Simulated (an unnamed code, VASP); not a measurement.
**Hf3SnSe8 in VASP and in the unnamed code**

File POSCAR:

```
Hf3SnSe8
1.0
    7.6201399382      0.0000000289      0.0000000000
   -3.8100699941      6.5992347525      0.0000000000
    0.0000000000      0.0000000000      7.1477939000
Hf Sn Se
3 1 8
Direct
    0.5000000000      0.0000000000      0.0000000000
    0.5000000000      0.5000000000      0.0000000000
    0.0000000000      0.5000000000      0.0000000000
    0.0000000000      0.0000000000      0.0000000000
    0.6666666667      0.3333333333      0.2192150000
    0.6590300000      0.8295150000      0.2221370000
    0.1704850000      0.3409700000      0.2221370000
    0.1704850000      0.8295150000      0.2221370000
    0.8295150000      0.1704850000      0.7778630000
    0.8295150000      0.6590300000      0.7778630000
    0.3409700000      0.1704850000      0.7778630000
    0.3333333333      0.6666666667      0.7807850000
```

INCAR.step1

```
ALGO = Normal
EDIFF = 1E-4
ENCUT = 520
GGA = PE
ISMEAR = 0
KPAR = 4
LASPH = True
LCHARG = False
LREAL = False
LWAVE = True
NBANDS = 58
NELM = 60
PREC = Accurate
SIGMA = 0.1
```

The input INCAR.step2:

```
ALGO = Normal
EDIFF = 1E-7
ENCUT = 520
ISIF = 2
ISMEAR = 0
ISTART = 1
KPAR = 4
LASPH = True
LCHARG = False
LMIXTAU = True
LREAL = False
LWAVE = False
METAGGA = R2SCAN
NBANDS = 58
NELM = 60
PREC = Accurate
SIGMA = 0.1
```

KPOINTS

```
k-points
0
Gamma
  6 6 6
```

Input for the unnamed code:

```yaml
crystal:
  lattice:
    - [7.6201399382, 2.89e-08, 0.0]
    - [-3.8100699941, 6.5992347525, 0.0]
    - [0.0, 0.0, 7.1477939]
  atoms:
    - { symbol: Hf, position: [0.5, 0.0, 0.0] }
    - { symbol: Hf, position: [0.5, 0.5, 0.0] }
    - { symbol: Hf, position: [0.0, 0.5, 0.0] }
    - { symbol: Sn, position: [0.0, 0.0, 0.0] }
    - { symbol: Se, position: [0.6666666667, 0.3333333333, 0.219215] }
    - { symbol: Se, position: [0.65903, 0.829515, 0.222137] }
    - { symbol: Se, position: [0.170485, 0.34097, 0.222137] }
    - { symbol: Se, position: [0.170485, 0.829515, 0.222137] }
    - { symbol: Se, position: [0.829515, 0.170485, 0.777863] }
    - { symbol: Se, position: [0.829515, 0.65903, 0.777863] }
    - { symbol: Se, position: [0.34097, 0.170485, 0.777863] }
    - { symbol: Se, position: [0.3333333333, 0.6666666667, 0.780785] }
basis:
  ecutwfc: 500
kpoints:
  mp_grid: { grid: [6, 6, 6] }
  band_path:
    path:
      - [[0.0, 0.0, 0.0], [0.5, 0.0, 0.0], [0.33333333, 0.33333333, 0.0], [0.0, 0.0, 0.0], [0.0, 0.0, 0.5], [0.5, 0.0, 0.5], [0.33333333, 0.33333333, 0.5], [0.0, 0.0, 0.5]]
      - [[0.5, 0.0, 0.5], [0.5, 0.0, 0.0]]
      - [[0.33333333, 0.33333333, 0.5], [0.33333333, 0.33333333, 0.0]]
    npoints: 10
hamiltonian:
  xc: r2scan
scf:
  occupations: { method: gaussian, width: 0.1 }
  n_extra_bands: 30
output:
  forces: true
  stress: true
  eigenvalues: true
  populations: true
  dos: { projected: true, de: 0.02, nscf_kmesh: { grid: [8, 8, 8] } }
  bader: false
  write_density: true
  write_potential: true
  elf: true
  volumetric_format: npy
```

Alike in both runs: task single point; functional r2SCAN; k mesh 6 × 6 × 6; occupations gaussian, width 0.1 eV; no spin polarisation.

|  | VASP | unnamed code |
| --- | --- | --- |
| version | VASP 6.6.1 | unnamed code |
| potentials or method | VASP PAW PBE potentials, release 64 (Hf_pv, Sn_d, Se) | scalar-relativistic, plane waves, PAW |
| plane-wave cutoff (eV) | 520 | 500 |
| valence electrons in the cell | 92 | 220 |

|  | VASP | unnamed code | unnamed code less VASP |
| --- | --- | --- | --- |
| gap on the k mesh at the Fermi level (eV) | none | none | - |
| pressure (GPa) | -1.6 | -1.3 | +0.32 |
| traceless stress, the component that is largest in VASP (GPa) | -0.44 | -0.47 | -0.023 |
| rms of the force components (eV/Å) | 0.133 | 0.114 | -0.0185 |

VASP's potentials were made for PBE, not for r2SCAN. Atom by atom the forces differ by 0.029 eV/Å (rms over components). A gap of «none» marks a metal or a gap that the smearing closes. VASP's potentials hold 92 valence electrons a cell and the unnamed code's 220, so a difference there can come from the potentials and not from the codes.

Neither program's run includes spin-orbit coupling.

Time and hardware:

|  | VASP | unnamed code |
| --- | --- | --- |
| wall time | not given | 221 s |
| run on | 4 cores (one MPI rank each) | 4 threads |
| processor | virtual AMD Turin | Arm Neoverse V1 |
| launch command | `mpirun -np 4 vasp_std > vasp.out` | `dft run input.yaml --threads 4 --pin off --max-ram 8192MiB --backend cpu --events-out ev --progress --plain --runs-dir out` |

Each run was timed once on a host shared with other jobs, which can slow it. A time includes anything else that the run computed. The unnamed code was a development build. These times show the scale of the cost.
